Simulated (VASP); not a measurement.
A run of VASP 6.6.1 is set up as follows.

Contents of INCAR:

```
SYSTEM = Ti12Br
PREC = Accurate
ENCUT = 520
EDIFF = 1E-7
ISMEAR = -1
SIGMA = 0.15
LREAL = .False.
LASPH = .True.
NELM = 60
ALGO = Normal
ISIF = 2
LWAVE = .False.
LCHARG = .False.
GGA = PE
IVDW = 12
IBRION = 2
NSW = 80
EDIFFG = -0.03
KPAR = 4
```

Contents of KPOINTS:

```
Automatic mesh
0
Gamma
  4 4 1
  0 0 0
```

POSCAR

```
Ti12Br
1.0
    5.9000000000      0.0000000000      0.0000000000
    2.9500000000      5.1095500000      0.0000000000
    0.0000000000      0.0000000000     15.6846000000
Ti Br
12 1
Selective dynamics
Direct
    0.0000000000      0.0000000000      0.0637568000  F F F
    0.5000000000      0.0000000000      0.0637568000  F F F
    0.0000000000      0.5000000000      0.0637568000  F F F
    0.5000000000      0.5000000000      0.0637568000  F F F
   -0.1666667000      0.3333333000      0.2130944000  T T T
    0.3333333000      0.3333333000      0.2130944000  T T T
   -0.1666667000      0.8333333000      0.2130944000  T T T
    0.3333333000      0.8333333000      0.2130944000  T T T
    0.0000000000      0.0000000000      0.3624319000  T T T
    0.5000000000      0.0000000000      0.3624319000  T T T
    0.0000000000      0.5000000000      0.3624319000  T T T
    0.5000000000      0.5000000000      0.3624319000  T T T
    0.8444211000      0.3417037000      0.5148107000  T T T
```

Potentials or basis: VASP PAW PBE potentials, release 64 (Ti_sv, Br).

Run with:

```bash
$ cat potpaw_PBE.64/Ti_sv/POTCAR potpaw_PBE.64/Br/POTCAR > POTCAR
$ mpirun -np 4 vasp_std > vasp.out
```

(1) Estimate the band gap on the k mesh.

(2) Predict the dispersion energy per atom.

(3) Estimate the energy gained by relaxing.

## Answers

(1) zero (an odd number of electrons rules out a gap without spin polarisation).

(2) -0.407 eV.

(3) 54.9 meV/atom.

Caveat: there is no dipole correction, which matters where the two faces differ.

Timing: the PBE+D3(BJ) relaxation behind this (13 atoms in its input) took 70 min of wall time on 4 MPI ranks of Intel Xeon Platinum 8488C (Sapphire Rapids). The host was shared, so the time is rough.
